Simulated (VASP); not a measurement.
# FrF (Pm-3m) in VASP: further runs, part 2 of 2

VASP 6.6.1.

## 3. Single point, PBEsol

Input file INCAR:

```
  PREC = Accurate
  ENCUT = 600
  EDIFF = 1E-6
  ISMEAR = -5
  SIGMA = 0.1
  LREAL = False
  LASPH = True
  NELM = 120
  ALGO = Normal
  ISIF = 2
  LWAVE = False
  LCHARG = True
  GGA = PS
  LELF = True
  LVHAR = True
  NBANDS = 15
  GGA_COMPAT = False
```

Input file KPOINTS:

```
regular mesh
0
Gamma
  6 6 6
```

Input file POSCAR:

```
FrF
1.0
    3.6993671563      0.0000000000      0.0000000000
    0.0000000000      3.6993671563      0.0000000000
    0.0000000000      0.0000000000      3.6993671563
Fr F
1 1
Direct
    0.0000000000      0.0000000000      0.0000000000
    0.5000000000      0.5000000000      0.5000000000
```

Potentials or basis: VASP PAW PBE potentials, release 64 (Fr_sv, F).

Started as:

```sh
$ cat potpaw_PBE.64/Fr_sv/POTCAR potpaw_PBE.64/F/POTCAR > POTCAR
$ mpirun -np 1 vasp_std > vasp.out
```

OUTCAR:

```text
PREC = Accurate
   ENCUT = 600
   EDIFF = 1E-6
   ISMEAR = -5
   LREAL = False
   LASPH = True
   NELM = 120
   ISIF = 2
   GGA = PS

 ion  position               nearest neighbor table
   1  0.000  0.000  0.000-
   2  0.500  0.500  0.500-

  LATTYP: Found a simple cubic cell.
 ALAT       =     3.6993671563

  Lattice vectors:

 A1 = (   3.6993671563,   0.0000000000,   0.0000000000)
 A2 = (   0.0000000000,   3.6993671563,   0.0000000000)
 A3 = (   0.0000000000,   0.0000000000,   3.6993671563)

Analysis of symmetry for initial positions (statically):
=====================================================================
 Subroutine PRICEL returns:
 Original cell was already a primitive cell.

 Routine SETGRP: Setting up the symmetry group for a
 simple cubic supercell.

 Subroutine GETGRP returns: Found 48 space group operations
 (whereof 48 operations were pure point group operations)
 out of a pool of 48 trial point group operations.

The static configuration has the point symmetry O_h .

Analysis of symmetry for dynamics (positions and initial velocities):
=====================================================================
 Subroutine PRICEL returns:
 Original cell was already a primitive cell.

 Routine SETGRP: Setting up the symmetry group for a
 simple cubic supercell.

 Subroutine GETGRP returns: Found 48 space group operations
 (whereof 48 operations were pure point group operations)
 out of a pool of 48 trial point group operations.

The dynamic configuration has the point symmetry O_h .

 Subroutine INISYM returns: Found 48 space group operations
 (whereof 48 operations are pure point group operations),
 and found     1 'primitive' translations

----------------------------------------------------------------------------------------

[... 115 lines left out ...]
   LHFCALC =     F    Hartree Fock is set to
   AEXX    =    0.0000 exact exchange contribution
   IVDW    =     0    specifies the selected vdW correction
   LEPSILON=     F    determine dielectric tensor
   LRPA    =     F    only Hartree local field effects (RPA)
 non-spin polarized calculation
 Fermi weights with tetrahedron method with Bloechl corrections
  energy-cutoff  :      600.00
  volume of cell :       50.63
 maximum number of plane-waves:      1743
 NGX is ok and might be reduce to    30
   NGX = 15   NGY = 15   NGZ = 15

 number of electron      15.9999993 magnetization

 Free energy of the ion-electron system (eV)
  ---------------------------------------------------
  ext. energy  EPLUGINS =         0.00000000
  ---------------------------------------------------
  free energy    TOTEN  =        -7.74569260 eV

  energy without entropy =       -7.74569260  energy(sigma->0) =       -7.74569260

 E-fermi :  -0.2671     XC(G=0):  -9.4268

 val. band max:       -0.2677321912   @ k =   0.0000   0.0000   0.0000
 cond. band min:       4.9065482040   @ k =   0.0000   0.0000   0.0000
 fundamental gap:      5.1742803952
 Fermi energy:        -0.2671375552

 k-point     1 :       0.0000    0.0000    0.0000
  band No.  band energies     occupation
      1     -21.3776      2.00000
      2     -18.9046      2.00000
      3      -4.0927      2.00000
      4      -4.0927      2.00000
      5      -4.0927      2.00000
      6      -0.2677      2.00000
      7      -0.2677      2.00000
      8      -0.2677      2.00000
      9       4.9065      0.00000
     10       5.8887      0.00000
     11       5.8887      0.00000
     12      13.9960      0.00000
     13      14.0028      0.00000
     14      14.0146      0.00000
[... 329 lines left out ...]
      2     -18.9497      2.00000
      3      -5.5415      2.00000
      4      -5.5415      2.00000
      5      -5.5415      2.00000
      6      -1.3172      2.00000
      7      -1.3172      2.00000
      8      -1.3172      2.00000
      9       7.8068      0.00000
     10       7.8068      0.00000
     11       7.8068      0.00000
     12      12.7108      0.00000
     13      14.5480      0.00000
     14      14.5480      0.00000
     15      14.5480      0.00000

------------------------ aborting loop because EDIFF is reached ----------------------------------------

  FORCE on cell =-STRESS in cart. coord.  units (eV):
  Direction    XX          YY          ZZ          XY          YZ          ZX
  --------------------------------------------------------------------------------------
  -------------------------------------------------------------------------------------
  Total       -0.0586621     -0.0586621     -0.0586621     -0.0000000     -0.0000000      0.0000000
  in kB       -1.8564622     -1.8564622     -1.8564622     -0.0000000     -0.0000000      0.0000000
  external PRESSURE =      -1.8564622 kB  Pullay stress =       0.0000000 kB

 VOLUME and BASIS-vectors are now :
 -----------------------------------------------------------------------------
  energy-cutoff  :      600.00
  volume of cell :       50.63
      direct lattice vectors                 reciprocal lattice vectors
     3.699367156  0.000000000  0.000000000     0.270316505  0.000000000  0.000000000
     0.000000000  3.699367156  0.000000000     0.000000000  0.270316505  0.000000000
     0.000000000  0.000000000  3.699367156     0.000000000  0.000000000  0.270316505

 POSITION                                       TOTAL-FORCE (eV/Angst)
 -----------------------------------------------------------------------------------
      0.00000      0.00000      0.00000         0.000000      0.000000      0.000000
      1.84968      1.84968      1.84968         0.000000      0.000000      0.000000
 -----------------------------------------------------------------------------------
    total drift:                                0.000000      0.000000      0.000000

  FREE ENERGIE OF THE ION-ELECTRON SYSTEM (eV)
  ---------------------------------------------------
  free  energy   TOTEN  =        -7.7456926048 eV

  energy  without entropy=       -7.7456926048  energy(sigma->0) =       -7.74569260
```

OSZICAR:

```text
N       E                     dE             d eps       ncg     rms          rms(c)
DAV:   1     0.113813649617E+03    0.11381E+03   -0.76251E+03   600   0.107E+03
DAV:   2    -0.145944913047E+01   -0.11527E+03   -0.10384E+03   829   0.215E+02
DAV:   3    -0.898289068439E+01   -0.75234E+01   -0.74693E+01   838   0.615E+01
DAV:   4    -0.910360031299E+01   -0.12071E+00   -0.12065E+00   909   0.735E+00
DAV:   5    -0.910535230543E+01   -0.17520E-02   -0.17519E-02   833   0.803E-01    0.635E+00
DAV:   6    -0.784478535594E+01    0.12606E+01   -0.32881E+00   635   0.215E+01    0.264E+00
DAV:   7    -0.778647234118E+01    0.58313E-01   -0.30898E-01   720   0.446E+00    0.177E+00
DAV:   8    -0.774610021012E+01    0.40372E-01   -0.10946E-01   663   0.292E+00    0.405E-01
DAV:   9    -0.774549822921E+01    0.60198E-03   -0.18317E-02   855   0.988E-01    0.217E-01
DAV:  10    -0.774567420469E+01   -0.17598E-03   -0.17059E-03   730   0.350E-01    0.847E-02
DAV:  11    -0.774569077210E+01   -0.16567E-04   -0.12562E-04   833   0.990E-02    0.389E-02
DAV:  12    -0.774569751185E+01   -0.67398E-05   -0.45790E-05   733   0.602E-02    0.202E-02
DAV:  13    -0.774569247884E+01    0.50330E-05   -0.10475E-05   789   0.285E-02    0.348E-03
DAV:  14    -0.774569260483E+01   -0.12599E-06   -0.74103E-07   533   0.634E-03
   1 F= -.77456926E+01 E0= -.77456926E+01  d E =0.000000E+00
```

stdout:

```text
POSCAR found type information on POSCAR FrF
 POSCAR found :  2 types and       2 ions
 scaLAPACK will be used
 -----------------------------------------------------------------------------
|                                                                             |
|                                                                             |
|     You enforced a specific xc type in the INCAR file but a different       |
|     I HOPE YOU KNOW WHAT YOU ARE DOING!                                     |
|                                                                             |
 -----------------------------------------------------------------------------

 LDA part: xc-table for (Slater+PW92), standard interpolation
 POSCAR, INCAR and KPOINTS ok, starting setup
 FFT: planning ... GRIDC
 FFT: planning ... GRID_SOFT
 FFT: planning ... GRID
 WAVECAR not read
 entering main loop
```

It took 19 s on 1 thread of Intel Xeon Platinum 8488C (Sapphire Rapids), shared host; peak memory 0.18 GiB.

Results:

```
Free energy            : -7.7457 eV
Pressure               : -0.2 GPa
Band gap on the k mesh : 5.17 eV
```

Caveat: the PAW data sets were made with another functional, which shifts forces and pressure a little; spin-orbit coupling is left out, which moves the levels of the heavy elements.

## 4. Single point, PBEsol (26.29 Å³/atom)

This run uses another cell than the first one, of 26.29 Å³/atom.

Input file INCAR:

```
SYSTEM = FrF
ALGO     = Normal         ! electronic algorithm
EDIFF    = 1E-6           ! SCF threshold, eV
ENCUT    = 600            ! plane-wave cutoff, eV
GGA      = PS             ! functional
GGA_COMPAT= .False.      
ISIF     = 2              ! what is computed and relaxed
ISMEAR   = 0              ! smearing method
LASPH    = .True.         ! aspherical terms in the spheres
LCHARG   = .True.         ! write CHGCAR
LELF     = .True.         ! ELF
LREAL    = .False.        ! projectors in reciprocal space
LVHAR    = .True.       
LWAVE    = .False.        ! write WAVECAR
NBANDS   = 15             ! bands
NELM     = 120            ! most SCF steps
PREC     = Accurate       ! precision mode
SIGMA    = 0.05           ! smearing width, eV
```

Input file KPOINTS:

```
k-points
0
Gamma
  6 6 6
  0 0 0
```

Input file POSCAR:

```
FrF
1.0
    3.7461558829      0.0000000000      0.0000000000
    0.0000000000      3.7461558829      0.0000000000
    0.0000000000      0.0000000000      3.7461558829
Fr F
1 1
Direct
    0.0000000000      0.0000000000      0.0000000000
    0.5000000000      0.5000000000      0.5000000000
```

Started as:

```sh
$ cat potpaw_PBE.64/Fr_sv/POTCAR potpaw_PBE.64/F/POTCAR > POTCAR
$ mpirun -np 1 vasp_std > vasp.out
```

Run time: 19 s. Hardware: 1 thread of Intel Xeon Platinum 8488C (Sapphire Rapids), shared host; peak memory 0.19 GiB.

Results (log left out):

```yaml
Free_energy: -7.7394 eV
Pressure: -1.2 GPa
Band_gap_on_the_k_mesh: 4.97 eV
```

Levels at points of the mesh, in eV from the valence-band top:
| k point | band 5 | band 6 | band 7 | band 8 | band 9 | band 10 | band 11 | band 12 |
| --- | --- | --- | --- | --- | --- | --- | --- | --- |
| (0.00, 0.00, 0.00) | -3.93 | 0.00 | 0.00 | 0.00 | 4.97 | 6.13 | 6.13 | 13.94 |
| (0.50, 0.00, 0.00) | -3.51 | -0.91 | -0.37 | -0.37 | 7.14 | 7.23 | 10.63 | 10.94 |
| (0.50, 0.50, 0.00) | -3.26 | -0.28 | -0.11 | -0.11 | 6.06 | 7.21 | 10.53 | 10.53 |
| (0.50, 0.50, 0.50) | -5.30 | -0.95 | -0.95 | -0.95 | 7.95 | 7.95 | 7.95 | 12.81 |

Caveat: the PAW data sets were made with another functional, which shifts forces and pressure a little; spin-orbit coupling is left out, which moves the levels of the heavy elements.

## 5. Single point, PBEsol (25.82 Å³/atom)

This run uses another cell than the first one, of 25.82 Å³/atom.

Input file INCAR:

```
SYSTEM = FrF
PREC = Accurate
ENCUT = 600
EDIFF = 1E-6
ISMEAR = 0
SIGMA = 0.05
LREAL = .False.
LASPH = .True.
NELM = 120
ALGO = Normal
ISIF = 2
LWAVE = .False.
LCHARG = .False.
GGA = PS
NBANDS = 15
GGA_COMPAT = .False.
```

Input file KPOINTS:

```
regular mesh
0
Gamma
  6 6 6
  0 0 0
```

Input file POSCAR:

```
FrF
1.0
    3.7238669905      0.0000000000      0.0000000000
    0.0000000000      3.7238669905      0.0000000000
    0.0000000000      0.0000000000      3.7238669905
Fr F
1 1
Direct
    0.0000000000      0.0000000000      0.0000000000
    0.5000000000      0.5000000000      0.5000000000
```

Started as:

```sh
$ cat potpaw_PBE.64/Fr_sv/POTCAR potpaw_PBE.64/F/POTCAR > POTCAR
$ mpirun -np 1 vasp_std > vasp.out
```

It took 18 s on 1 thread of Intel Xeon Platinum 8488C (Sapphire Rapids), shared host; peak memory 0.19 GiB.

It converged, with:

| Quantity | Value |
| --- | --- |
| Free energy | -7.7439 eV |
| Pressure | -0.8 GPa |
| Band gap on the k mesh | 5.07 eV |

Levels at points of the mesh, in eV from the valence-band top:
```csv
k point,band 4,band 5,band 6,band 7,band 8,band 9,band 10,band 11,band 12,band 13
"(0.00, 0.00, 0.00)",-3.88,-3.88,0.00,0.00,0.00,5.07,6.14,6.14,14.09,14.09
"(0.50, 0.00, 0.00)",-3.43,-3.43,-0.94,-0.40,-0.40,7.17,7.33,10.65,11.04,11.04
"(0.50, 0.50, 0.00)",-5.86,-3.16,-0.30,-0.11,-0.11,6.08,7.27,10.61,10.61,12.25
"(0.50, 0.50, 0.50)",-5.29,-5.29,-0.99,-0.99,-0.99,8.01,8.01,8.01,12.89,14.66
```

Caveat: the PAW data sets were made with another functional, which shifts forces and pressure a little; spin-orbit coupling is left out, which moves the levels of the heavy elements.

## 6. Single point, PBEsol (26.33 Å³/atom)

This run uses another cell than the first one, of 26.33 Å³/atom.

Input file INCAR:

```
  ALGO = Normal
  EDIFF = 1E-6
  ENCUT = 600
  GGA = PS
  GGA_COMPAT = False
  ISIF = 2
  ISMEAR = 0
  LASPH = True
  LCHARG = True
  LELF = True
  LREAL = False
  LVHAR = True
  LWAVE = False
  NBANDS = 15
  NELM = 120
  PREC = Accurate
  SIGMA = 0.05
```

Input file KPOINTS:

```
k-points
0
Gamma
  6 6 6
```

Input file POSCAR:

```
FrF
1.0
    3.7480486226      0.0000000000      0.0000000000
    0.0000000000      3.7480486226      0.0000000000
    0.0000000000      0.0000000000      3.7480486226
Fr F
1 1
Direct
    0.0000000000      0.0000000000      0.0000000000
    0.5000000000      0.5000000000      0.5000000000
```

Potentials or basis: VASP PAW PBE potentials, release 64 (Fr_sv, F).

Started as:

```sh
$ cat potpaw_PBE.64/Fr_sv/POTCAR potpaw_PBE.64/F/POTCAR > POTCAR
$ mpirun -np 1 vasp_std > vasp.out
```

It took 24 s on 1 thread of Intel Xeon Platinum 8488C (Sapphire Rapids), shared host; peak memory 0.19 GiB.

The run converged. Its results:

```yaml
Free_energy: -7.7388 eV
Pressure: -1.2 GPa
Band_gap_on_the_k_mesh: 4.96 eV
```

Levels at points of the mesh, in eV from the valence-band top:
| k point | band 5 | band 6 | band 7 | band 8 | band 9 | band 10 | band 11 | band 12 |
| --- | --- | --- | --- | --- | --- | --- | --- | --- |
| (0.00, 0.00, 0.00) | -3.94 | 0.00 | 0.00 | 0.00 | 4.96 | 6.13 | 6.13 | 13.93 |
| (0.50, 0.00, 0.00) | -3.52 | -0.90 | -0.37 | -0.37 | 7.14 | 7.22 | 10.63 | 10.93 |
| (0.50, 0.50, 0.00) | -3.27 | -0.28 | -0.11 | -0.11 | 6.06 | 7.20 | 10.52 | 10.52 |
| (0.50, 0.50, 0.50) | -5.30 | -0.94 | -0.94 | -0.94 | 7.94 | 7.94 | 7.94 | 12.80 |

Caveat: the PAW data sets were made with another functional, which shifts forces and pressure a little; spin-orbit coupling is left out, which moves the levels of the heavy elements.

## 7. The runs side by side

```csv
cell,k mesh,smearing,gap on the mesh (eV),pressure (GPa)
"a = 3.699 Å, 2 atoms","6 × 6 × 6, shifted",gaussian 0.05 eV,5.92,-0.2
"a = 3.699 Å, 2 atoms",6 × 6 × 6,tetrahedron,5.17,-0.2
"a = 3.746 Å, 2 atoms",6 × 6 × 6,gaussian 0.05 eV,4.97,-1.2
"a = 3.724 Å, 2 atoms",6 × 6 × 6,gaussian 0.05 eV,5.07,-0.8
"a = 3.748 Å, 2 atoms",6 × 6 × 6,gaussian 0.05 eV,4.96,-1.2
```

Alike in all rows: task single point; level PBEsol; potentials or basis VASP PAW PBE potentials, release 64 (Fr_sv, F); no spin polarisation; cutoff (eV) 600.

Caveats: the PAW data sets were made with another functional, which shifts forces and pressure a little; spin-orbit coupling is left out, which moves the levels of the heavy elements; a shifted mesh leaves out Γ, where band edges can lie (at least some runs).

Total energies depend on the potentials used, so only differences within one code and one set of settings carry meaning.
